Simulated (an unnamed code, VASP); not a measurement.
# CsBr in VASP and in the unnamed code

Contents of INCAR:

```
PREC     = Accurate       # precision mode
ENCUT    = 500            # plane-wave cutoff, eV
EDIFF    = 1E-6           # SCF threshold, eV
ISMEAR   = 0              # smearing method
SIGMA    = 0.05           # smearing width, eV
LREAL    = False          # projectors in reciprocal space
LASPH    = True           # aspherical terms in the spheres
NELM     = 120            # most SCF steps
ALGO     = Normal         # electronic algorithm
ISIF     = 2              # what is computed and relaxed
LWAVE    = False          # write WAVECAR
LCHARG   = True           # write CHGCAR
GGA      = PS             # functional
LELF     = True           # ELF
LVHAR    = True         
NBANDS   = 15             # bands
GGA_COMPAT= False
```

File KPOINTS:

```
regular mesh
0
Gamma
  6 6 6
```

The input POSCAR:

```
CsBr
1.0
    4.3110204625      0.0000000000      0.0000000000
    0.0000000000      4.3110204625      0.0000000000
    0.0000000000      0.0000000000      4.3110204625
Cs Br
1 1
Direct
    0.0000000000      0.0000000000      0.0000000000
    0.5000000000      0.5000000000      0.5000000000
```

Input for the unnamed code:

```yaml
crystal:
  lattice:
    - [4.3110204625, 0.0, 0.0]
    - [0.0, 4.3110204625, 0.0]
    - [0.0, 0.0, 4.3110204625]
  atoms:
    - { symbol: Cs, position: [0.0, 0.0, 0.0] }
    - { symbol: Br, position: [0.5, 0.5, 0.5] }
basis:
  ecutwfc: 420
kpoints:
  mp_grid: { grid: [6, 6, 6] }
hamiltonian:
  xc: pbesol
scf:
  occupations: { method: gaussian, width: 0.05 }
output:
  forces: true
  stress: true
  eigenvalues: true
```

Change from the starting cell: mode 4 frozen in at +0.000 Å, equal normal strain along x, y and z +0.0167.

Alike in both runs: task single point; functional PBEsol; k mesh 6 × 6 × 6; occupations gaussian, width 0.05 eV; no spin polarisation.

```csv
,VASP,unnamed code
version,VASP 6.6.1,unnamed code
potentials or method,"VASP PAW PBE potentials, release 64 (Cs_sv, Br), cutoff 500 eV","scalar-relativistic, plane waves, PAW"
valence electrons in the cell,16,16
```

```tsv
	VASP	unnamed code	unnamed code less VASP
gap on the k mesh at the Fermi level (eV)	4.26	4.27	+0.013
least direct gap on the mesh (eV)	4.27	4.28	+0.009
pressure (GPa)	-0.6	-0.7	-0.05
```

VASP's potentials were made for PBE, not for PBEsol.

Neither program's run includes spin-orbit coupling.

Cost of the runs:

|  | VASP | unnamed code |
| --- | --- | --- |
| wall time | not given | 1.4 s |
| run on | 1 core | 1 thread |
| processor | Intel Xeon 8259CL | Arm Neoverse V2 |
| launch command | `mpirun -np 1 vasp_std > vasp.out` | `dft run input.yaml --threads 1 --pin off --max-ram 2048MiB --backend cpu --events-out ev --progress --plain --runs-dir out` |

Each run was timed once on a host shared with other jobs, which can slow it. A run may also have computed things that aren't shown. The unnamed code was a development build. These times show the scale of the cost.
